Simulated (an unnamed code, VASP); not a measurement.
ScAl2P3 in VASP and in the unnamed code

```
Sc Al P
1.0
     3.84157    0.00000    0.00000
     0.00000    3.84157    0.00000
     0.00000    0.00000    8.51377
Sc Al P
1 2 3
Direct
  0.00000 0.00000 0.90404
  0.00000 0.00000 0.18356
  0.50000 0.50000 0.64399
  0.00000 0.00000 0.68117
  0.00000 0.50000 0.02485
  0.50000 0.00000 0.02485
```

Alike in both runs: task relaxation of cell and atoms; functional PBE; k mesh 4 × 4 × 2; occupations gaussian, width 0.1 eV; no spin polarisation.

|  | VASP | unnamed code |
| --- | --- | --- |
| version | VASP 6.6.1 | unnamed code |
| potentials or method | VASP PAW PBE potentials, release 64 (Sc_sv, Al, P) | scalar-relativistic, plane waves, PAW |
| plane-wave cutoff (eV) | 600 | 420 |
| valence electrons in the cell | 32 | 32 |

|  | VASP | unnamed code | unnamed code less VASP |
| --- | --- | --- | --- |
| gap on the k mesh at the Fermi level, each at its own relaxed structure (eV) | none | none | - |
| relaxed volume (Å³/atom) | 19.00 | 19.03 | +0.031 |
| relaxed length of the cell vector where the two differ most in proportion (Å) | 3.675 | 3.680 | +0.0044 |

A gap of «none» marks a metal or a gap that the smearing closes.

The k mesh is coarse, so the values compare programs but aren't converged.

Time and hardware:

- unnamed code: 136 s of wall time on 1 thread of an Intel Xeon at 2.5 GHz (Skylake/Cascade Lake), started by `dft run input.yaml --threads 1 --pin off --max-ram 2560MiB --backend cpu --events-out ev --progress --plain --runs-dir out`.

Each run was timed once on a shared host, so it is rough. The unnamed code's time covers its whole relaxation, of 17 steps. The unnamed code was a development build. These times show the scale of the cost.
